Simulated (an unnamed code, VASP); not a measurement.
## One calculation of TaF3, two programs

```
Ta F
1.0
     3.90120    0.00000    0.00000
     0.00000    3.90120    0.00000
     0.00000    0.00000    7.80240
Ta F
2 6
Direct
  0.00000 0.00000 0.00000
  0.00000 0.00000 0.50000
  0.50000 0.00000 0.00000
  0.00000 0.50000 0.00000
  0.00000 0.00000 0.25000
  0.50000 0.00000 0.50000
  0.00000 0.50000 0.50000
  0.00000 0.00000 0.75000
```

Alike in both runs: task single point; functional PBE; k mesh 5 × 5 × 3; occupations gaussian, width 0.05 eV; collinear spin; Hubbard terms Ta d U = 8.0 eV.

|  | VASP | unnamed code |
| --- | --- | --- |
| version | VASP 6.6.1 | unnamed code |
| potentials or method | VASP PAW PBE potentials, release 64 (Ta_pv, F) | scalar-relativistic, plane waves, PAW |
| plane-wave cutoff (eV) | 600 | 420 |
| valence electrons in the cell | 64 | 68 |

|  | VASP | unnamed code | unnamed code less VASP |
| --- | --- | --- | --- |
| net moment per atom (μB) | 0.00 | 0.00 | 0.000 |
| size of the moment on the site where the two differ most (μB) | 1.66 | 0.80 | -0.852 |

Site moments also hang on the region over which each program counts them. The programs project onto different local orbitals, so the same U acts differently, and such runs can settle in different states. VASP's potentials hold 64 valence electrons a cell and the unnamed code's 68, so a difference there can come from the potentials and not from the codes. The unnamed code's warnings: filled band counts differ across k points.

Neither program's run includes spin-orbit coupling.

Time and hardware:

- unnamed code: 2.7 s of wall time on 4 threads of an Arm Neoverse V1, started by `dft run input.yaml --threads 4 --pin off --max-ram 6144MiB --backend cpu --events-out ev --progress --plain --runs-dir out`.

Each time is that of a single run on a shared host, so it is rough. A run may also have computed things that aren't shown. The unnamed code was a development build. These times show the scale of the cost.
